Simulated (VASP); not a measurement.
# BP (F-43m) in VASP: vibrations by perturbation theory with PBE

Aim: the vibrations by perturbation theory of BP with PBE.

All numbers are computed with VASP 6.6.1; they aren't measurements. Logs are shortened: lines on timing, memory, paths and dates and some standing lists are left out, and cuts for length are marked.

**1. The cell of the first run**

The structure is cubic, space group F-43m (No. 216). The conventional cell has a = 4.548 Å, b = 4.548 Å, c = 4.548 Å, α = 90.00°, β = 90.00°, γ = 90.00°. Within 2.6 Å of B (site symmetry -43m) lie 4 P at 1.97 Å. P (site symmetry -43m) has 4 B at 1.97 Å within 2.6 Å.

**2. Vibrations by perturbation theory, PBE**

INCAR

```
SYSTEM = BP
  ALGO = Normal
  EDIFF = 1E-8
  ENCUT = 500
  GGA = PE
  GGA_COMPAT = .FALSE.
  IBRION = 8
  ISIF = 2
  ISMEAR = 0
  LASPH = .TRUE.
  LCHARG = .FALSE.
  LEPSILON = .TRUE.
  LREAL = .FALSE.
  LWAVE = .FALSE.
  NELM = 120
  NSW = 1
  PREC = Accurate
  SIGMA = 0.01
```

KPOINTS

```
k-points
0
G
  9 9 9
  0 0 0
```

POSCAR

```
BP
1.0
    0.0000000000      2.2740492018      2.2740492018
    2.2740492018      0.0000000000      2.2740492018
    2.2740492018      2.2740492018      0.0000000000
B P
1 1
Direct
    0.0000000000      0.0000000000      0.0000000000
    0.7500000000      0.7500000000      0.7500000000
```

Potentials or basis: VASP PAW PBE potentials, release 64 (B, P).

Started as:

```sh
$ cat potpaw_PBE.64/B/POTCAR potpaw_PBE.64/P/POTCAR > POTCAR
$ mpirun -np 1 vasp_std > vasp.out
```

OUTCAR:

```text
SYSTEM = BP
   EDIFF = 1E-8
   ENCUT = 500
   GGA = PE
   IBRION = 8
   ISIF = 2
   ISMEAR = 0
   LASPH = .TRUE.
   LEPSILON = .TRUE.
   LREAL = .FALSE.
   NELM = 120
   NSW = 1
   PREC = Accurate

 ion  position               nearest neighbor table
   1  0.000  0.000  0.000-   2 1.97   2 1.97   2 1.97   2 1.97
   2  0.750  0.750  0.750-   1 1.97   1 1.97   1 1.97   1 1.97

  LATTYP: Found a face centered cubic cell.
 ALAT       =     4.5480984036

  Lattice vectors:

 A1 = (   0.0000000000,   2.2740492018,   2.2740492018)
 A2 = (   2.2740492018,   0.0000000000,   2.2740492018)
 A3 = (   2.2740492018,   2.2740492018,   0.0000000000)

Analysis of symmetry for initial positions (statically):
=====================================================================
 Subroutine PRICEL returns:
 Original cell was already a primitive cell.

 Routine SETGRP: Setting up the symmetry group for a
 face centered cubic supercell.

 Subroutine GETGRP returns: Found 24 space group operations
 (whereof 24 operations were pure point group operations)
 out of a pool of 48 trial point group operations.

The static configuration has the point symmetry T_d .

Analysis of symmetry for dynamics (positions and initial velocities):
=====================================================================
 Subroutine PRICEL returns:
 Original cell was already a primitive cell.

 Routine SETGRP: Setting up the symmetry group for a
 face centered cubic supercell.

 Subroutine GETGRP returns: Found 24 space group operations
 (whereof 24 operations were pure point group operations)
 out of a pool of 48 trial point group operations.

The dynamic configuration has the point symmetry T_d .

 Subroutine INISYM returns: Found 24 space group operations
 (whereof 24 operations are pure point group operations),
 and found     1 'primitive' translations

----------------------------------------------------------------------------------------

                                     Primitive cell

  volume of cell :      23.5196

  direct lattice vectors                    reciprocal lattice vectors
     0.000000000  2.274049202  2.274049202    -0.219872112  0.219872112  0.219872112
     2.274049202  0.000000000  2.274049202     0.219872112 -0.219872112  0.219872112
     2.274049202  2.274049202  0.000000000     0.219872112  0.219872112 -0.219872112

  length of vectors
     3.215991223  3.215991223  3.215991223     0.380829669  0.380829669  0.380829669

  position of ions in fractional coordinates (direct lattice)
     0.000000000  0.000000000  0.000000000
     0.750000000  0.750000000  0.750000000

  ion indices of the primitive-cell ions
   primitive index   ion index
                 1           1
                 2           2

----------------------------------------------------------------------------------------

 KPOINTS: k-points

Automatic generation of k-mesh.
 Grid dimensions read from file:
 generate k-points for:    9    9    9

 Generating k-lattice:

  Cartesian coordinates                     Fractional coordinates (reciprocal lattice)
    -0.024430235  0.024430235  0.024430235     0.111111111  0.000000000  0.000000000
     0.024430235 -0.024430235  0.024430235     0.000000000  0.111111111  0.000000000
     0.024430235  0.024430235 -0.024430235     0.000000000  0.000000000  0.111111111

  Length of vectors
     0.042314408  0.042314408  0.042314408

  Shift w.r.t. Gamma in fractional coordinates (k-lattice)
     0.000000000  0.000000000  0.000000000

 Subroutine IBZKPT returns following result:
 ===========================================

 Found     35 irreducible k-points:

 Following reciprocal coordinates:
[... 369 lines left out ...]
  energy-cutoff  :      500.00
  volume of cell :       23.52
      direct lattice vectors                 reciprocal lattice vectors
     0.000000000  2.274049202  2.274049202    -0.219872112  0.219872112  0.219872112
     2.274049202  0.000000000  2.274049202     0.219872112 -0.219872112  0.219872112
     2.274049202  2.274049202  0.000000000     0.219872112  0.219872112 -0.219872112

 POSITION                                       TOTAL-FORCE (eV/Angst)
 -----------------------------------------------------------------------------------
      0.00000      0.00000      0.00000         0.000000      0.000000     -0.000000
      3.41107      3.41107      3.41107        -0.000000     -0.000000      0.000000
 -----------------------------------------------------------------------------------
    total drift:                               -0.000000     -0.000000     -0.000000

  FREE ENERGIE OF THE ION-ELECTRON SYSTEM (eV)
  ---------------------------------------------------
  free  energy   TOTEN  =       -12.9300622780 eV

  energy  without entropy=      -12.9300622780  energy(sigma->0) =      -12.93006228

 HEAD OF MICROSCOPIC STATIC DIELECTRIC TENSOR (INDEPENDENT PARTICLE, excluding Hartree and local field effects)
 ------------------------------------------------------
           9.700678     0.000000    -0.000000
           0.000000     9.700678     0.000000
           0.000000     0.000000     9.700678
 ------------------------------------------------------

 Free energy of the ion-electron system (eV)
  ---------------------------------------------------
  ---------------------------------------------------
  free energy    TOTEN  =        -0.58107685 eV

  energy without entropy =       -0.58107685

------------------------ aborting loop because EDIFF is reached ----------------------------------------

--------------------------------------- Ionic step        2  -------------------------------------------

------------------------ aborting loop because EDIFF is reached ----------------------------------------

--------------------------------------- Ionic step        3  -------------------------------------------

------------------------ aborting loop because EDIFF is reached ----------------------------------------

 PIEZOELECTRIC TENSOR FIELD DIRECTION 3  (e Angst)
 -----------------------------------------------------------------------------
    -0.00046 -0.14551  0.00000           ( -0.00000 -0.07792  0.00000)
    -0.14551 -0.00046  0.00000           ( -0.07792 -0.00000  0.00000)
     0.00000  0.00000 -0.00015           (  0.00000  0.00000 -0.00000)

 PIEZOELECTRIC TENSOR FIELD DIRECTION 3  (C/m^2)
 -----------------------------------------------------------------------------
    -0.00031 -0.09913  0.00000
    -0.09913 -0.00031  0.00000
     0.00000  0.00000 -0.00010

--------------------------------------- Ionic step        4  -------------------------------------------

------------------------ aborting loop because EDIFF is reached ----------------------------------------

[... ionic steps 5 to 6 ...]

--------------------------------------- Ionic step        7  -------------------------------------------

 Free energy of the ion-electron system (eV)
  ---------------------------------------------------
  ---------------------------------------------------
  free energy    TOTEN  =        -0.04101762 eV

  energy without entropy =       -0.04101762

------------------------ aborting loop because EDIFF is reached ----------------------------------------

 INTERNAL STRAIN TENSOR  FOR ION    2  DIRECTION 1   (eV/Angst):
 -----------------------------------------------------------------------------
     0.00016  0.00000  0.00000
     0.00000  0.00274  6.53994
     0.00000  6.53994  0.00274

 MACROSCOPIC STATIC DIELECTRIC TENSOR (including local field effects in DFT)
 ------------------------------------------------------
           9.353345    -0.000000    -0.000000
           0.000000     9.353345    -0.000000
           0.000000     0.000000     9.353345
 ------------------------------------------------------

 PIEZOELECTRIC TENSOR (including local field effects)  for field in x, y, z        (e  Angst)
          XX          YY          ZZ          XY          YZ          ZX
  --------------------------------------------------------------------------------
  x     0.00000     0.00000    -0.00000     0.00000    -0.14020     0.00000
  y    -0.00000    -0.00000    -0.00000     0.00000     0.00000    -0.14020
  z    -0.00000     0.00000     0.00000    -0.14020     0.00000     0.00000

 PIEZOELECTRIC TENSOR (including local field effects)  for field in x, y, z        (C/m^2)
          XX          YY          ZZ          XY          YZ          ZX
  --------------------------------------------------------------------------------
  x     0.00000     0.00000    -0.00000     0.00000    -0.09551     0.00000
  y    -0.00000    -0.00000    -0.00000     0.00000     0.00000    -0.09551
  z    -0.00000     0.00000     0.00000    -0.09551     0.00000     0.00000

 BORN EFFECTIVE CHARGES (including local field effects) (in |e|, cummulative output)
 ---------------------------------------------------------------------------------
 ion    1
    1    -0.47104     0.00000     0.00000
    2     0.00000    -0.47104     0.00000
    3     0.00000     0.00000    -0.47104
 ion    2
    1     0.47104     0.00000     0.00000
    2     0.00000     0.47104     0.00000
    3     0.00000     0.00000     0.47104

 INTERNAL STRAIN TENSOR FOR ION    2 for displacements in x,y,z  (eV/Angst):
          X           Y           Z          XY          YZ          ZX
  --------------------------------------------------------------------------------
  x     0.00000     0.00000     0.00000     0.00000     6.53994     0.00000
  y    -0.00000     0.00000    -0.00000     0.00000     0.00000     6.53994
  z     0.00000     0.00000     0.00000     6.53994     0.00000     0.00000

 SECOND DERIVATIVES (NOT SYMMETRIZED)
 ------------------------------------
               1X          1Y          1Z          2X          2Y          2Z
  1X   -18.797186    0.000000    0.000000   18.797186    0.000000    0.000000
  1Y     0.000000  -18.797186    0.000000    0.000000   18.797186    0.000000
  1Z     0.000000    0.000000  -18.797186    0.000000    0.000000   18.797186
  2X    18.792945    0.000000    0.000000  -18.792945    0.000000    0.000000
  2Y     0.000000   18.792945    0.000000    0.000000  -18.792945    0.000000
  2Z     0.000000    0.000000   18.792945    0.000000    0.000000  -18.792945

 Eigenvectors and eigenvalues of the dynamical matrix
 ----------------------------------------------------

   1 f  =   23.942147 THz   150.432947 2PiTHz  798.624063 cm-1    99.016720 meV
             X         Y         Z           dx          dy          dz
      0.000000  0.000000  0.000000    -0.860996    0.000000    0.000000
      3.411074  3.411074  3.411074     0.508612    0.000000    0.000000
[... 21 lines left out ...]
   6 f/i=    0.001183 THz     0.007433 2PiTHz    0.039458 cm-1     0.004892 meV
             X         Y         Z           dx          dy          dz
      0.000000  0.000000  0.000000     0.000000    0.000000   -0.508612
      3.411074  3.411074  3.411074     0.000000    0.000000   -0.860996

--------------------------------------------------------------------------------------------------------

 MACROSCOPIC STATIC DIELECTRIC TENSOR IONIC CONTRIBUTION
 ------------------------------------------------------
           0.090825     0.000000     0.000000
           0.000000     0.090825     0.000000
           0.000000     0.000000     0.090825
 ------------------------------------------------------

 ELASTIC MODULI CONTR FROM IONIC RELAXATION (kBar)
 Direction    XX          YY          ZZ          XY          YZ          ZX
 --------------------------------------------------------------------------------
 XX          -0.0000     -0.0000     -0.0000      0.0000     -0.0000      0.0000
 YY          -0.0000     -0.0000     -0.0000      0.0000      0.0000      0.0000
 ZZ          -0.0000     -0.0000     -0.0000     -0.0000      0.0000      0.0000
 XY           0.0000      0.0000     -0.0000   -164.2315      0.0000      0.0000
 YZ          -0.0000      0.0000      0.0000      0.0000   -164.2315      0.0000
 ZX           0.0000      0.0000      0.0000      0.0000      0.0000   -164.2315
 --------------------------------------------------------------------------------

 PIEZOELECTRIC TENSOR IONIC CONTR  for field in x, y, z        (C/m^2)
          XX          YY          ZZ          XY          YZ          ZX
  --------------------------------------------------------------------------------
  x     0.00000    -0.00000    -0.00000     0.00000     0.11492     0.00000
  y    -0.00000    -0.00000    -0.00000     0.00000     0.00000     0.11492
  z    -0.00000    -0.00000     0.00000     0.11492     0.00000     0.00000
```

Wall time 1.8 min (1 thread of Intel Xeon 8481C, shared host); peak memory 0.19 GiB.

Results:

| Property | Result |
| --- | --- |
| Electronic dielectric tensor (diagonal) | 9.35 |
| Born charges (mean of the diagonal) | B -0.47; P +0.47 e |
| Highest phonon frequency at Γ, LO-TO splitting left out | 799 cm⁻¹ |

Phonon frequencies in cm⁻¹ (negative: imaginary):
| q point | frequencies |
| --- | --- |
| (0.000, 0.000, 0.000) | 0 0 0 799 799 799 |

Electronic dielectric tensor:
```
9.35 0.00 0.00
0.00 9.35 0.00
0.00 0.00 9.35
```

Born effective charge tensors (e):
atom 1, B
```
-0.47  0.00  0.00
 0.00 -0.47  0.00
 0.00  0.00 -0.47
```
atom 2, P
```
0.47 0.00 0.00
0.00 0.47 0.00
0.00 0.00 0.47
```
